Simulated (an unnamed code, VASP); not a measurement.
Two plane-wave programs on Au

```
Au
1.0
     2.74841    0.00000    0.00000
     0.00000    2.74841    0.00000
     0.00000    0.00000    2.74841
Au
1
Direct
  0.50000 0.50000 0.50000
```

Alike in both runs: task single point; functional PBE0; k mesh 4 × 4 × 4; occupations fermi-dirac, width 0.05 eV; non-collinear spin, spin-orbit coupling.

|  | VASP | unnamed code |
| --- | --- | --- |
| version | VASP 6.6.1 | unnamed code |
| potentials or method | VASP PAW PBE potentials, release 64 (Au_sv_GW) | unnamed-code PAW |
| plane-wave cutoff (eV) | 400 | 420 |
| valence electrons in the cell | 19 | 19 |

```tsv
	VASP	unnamed code	unnamed code less VASP
net moment per atom (μB)	0.04	0.00	-0.040
```

With one functional, cell and mesh, what is left measures potentials, basis and numerics.

The k mesh is coarse, so the values compare programs but aren't converged.

Time and hardware:

|  | VASP | unnamed code |
| --- | --- | --- |
| wall time | not given | 11 s |
| run on | 1 core | 2 threads |
| processor | Intel Xeon Platinum 8259CL (Skylake/Cascade Lake) | AMD EPYC 7R13 (Zen 3) |
| GPUs | none | 1 NVIDIA H100 GPU |
| launch command | `mpirun -np 1 vasp_ncl > vasp.out` | not recorded |

Each time is that of a single run on a host shared with other jobs, which can slow it. A time includes anything else that the run computed. The unnamed code was a development build. These times show the scale of the cost.
